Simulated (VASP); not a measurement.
A run of VASP 6.6.1:

INCAR

```
SYSTEM = ZrB2
  PREC = Accurate
  ENCUT = 500
  EDIFF = 1E-6
  ISMEAR = -1
  SIGMA = 0.1
  LREAL = .FALSE.
  LASPH = .TRUE.
  NELM = 120
  ALGO = Normal
  ISIF = 2
  LWAVE = .FALSE.
  LCHARG = .FALSE.
  GGA = PS
  NBANDS = 16
  GGA_COMPAT = .FALSE.
```

The input KPOINTS:

```
regular mesh
0
G
  12 12 10
  0 0 0
```

Contents of POSCAR:

```
ZrB2
1.0
    3.1548182128      0.0000000000      0.0000000000
   -1.5774091064      2.7321527166      0.0000000000
    0.0000000000      0.0000000000      3.5073440057
Zr B
1 2
Direct
    0.0000000000      0.0000000000      0.0000000000
    0.3333333333      0.6666666667      0.5000000000
    0.6666666667      0.3333333333      0.5000000000
```

Potentials or basis: VASP PAW PBE potentials, release 64 (Zr_sv, B).

The run is started by

```console
$ cat potpaw_PBE.64/Zr_sv/POTCAR potpaw_PBE.64/B/POTCAR > POTCAR
$ mpirun -np 1 vasp_std > vasp.out
```

Hardware: 1 thread of Intel(R) Xeon(R) Processor (Emerald Rapids) (shared host).

Estimate the wall time of this run.

Wall time 53 s on 1 thread of Intel(R) Xeon(R) Processor (Emerald Rapids) (shared host), peak memory 0.18 GiB. Counts: scf iterations 13, k points 114.
